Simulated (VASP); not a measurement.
Wanted: the native input for a VASP 6.6.1 run.

```yaml
Task: single point
Functional: PBE
Potentials_or_basis: VASP PAW PBE potentials, release 64 (Mn_pv, W_sv, Cs_sv, F)
Cutoff: 520 eV
k_mesh: 7 × 7 × 7
Occupations: methfessel-paxton, width 0.0868 eV
Spin: no spin polarisation
Dipole_correction: no
Further_INCAR_settings: ALGO = Normal; EDIFF = 1e-06; NBANDS = 54
```

The structure of Cs2MnWF6 lies in POSCAR:

```
Cs2MnWF6
1.0
    0.0000000000      4.4386950000      4.4386950000
    4.4386950000      0.0000000000      4.4386950000
    4.4386950000      4.4386950000      0.0000000000
Mn W Cs F
1 1 2 6
Direct
    0.0000000000      0.0000000000      0.0000000000
    0.5000000000      0.5000000000      0.5000000000
    0.2500000000      0.2500000000      0.2500000000
    0.7500000000      0.7500000000      0.7500000000
    0.2130000000      0.2130000000      0.7870000000
    0.7870000000      0.7870000000      0.2130000000
    0.7870000000      0.2130000000      0.2130000000
    0.2130000000      0.7870000000      0.7870000000
    0.2130000000      0.7870000000      0.2130000000
    0.7870000000      0.2130000000      0.7870000000
```

The input as run:

INCAR

```
SYSTEM = Cs2MnWF6
ALGO = Normal ; EDIFF = 1E-6
ENCUT = 520 ; GGA = PE
ISIF = 2 ; ISMEAR = 1
LASPH = .True. ; LCHARG = .True.
LELF = .True. ; LREAL = .False.
LVHAR = .True. ; LWAVE = .False.
NBANDS = 54 ; NELM = 80
PREC = Accurate ; SIGMA = 0.0868
```

KPOINTS

```
k-points
0
Gamma
  7 7 7
  0 0 0
```

Potentials or basis: VASP PAW PBE potentials, release 64 (Mn_pv, W_sv, Cs_sv, F).

Launch:

```bash
$ cat potpaw_PBE.64/Mn_pv/POTCAR potpaw_PBE.64/W_sv/POTCAR potpaw_PBE.64/Cs_sv/POTCAR potpaw_PBE.64/F/POTCAR > POTCAR
$ mpirun -np 1 vasp_std > vasp.out
```

It gave:

| Property | Result |
| --- | --- |
| Pressure | -1.3 GPa |
| Largest force | 2.051 eV/Å |
| Band gap on the k mesh | zero (an odd number of electrons rules out a gap without spin polarisation) |

Caveat: spin-orbit coupling is left out, which moves the levels of the heavy elements; an odd number of electrons without spin polarisation forces a metal; a magnetic or distorted state may lie lower; the run has no spin polarisation; semilocal functionals often make such compounds metallic where correlation or magnetic order opens a gap, which also shifts bond lengths.

It took 4.2 min on 1 thread of Intel(R) Xeon(R) Platinum 8375C CPU @ 2.90GHz (Ice Lake) (shared host), peak memory 0.41 GiB.
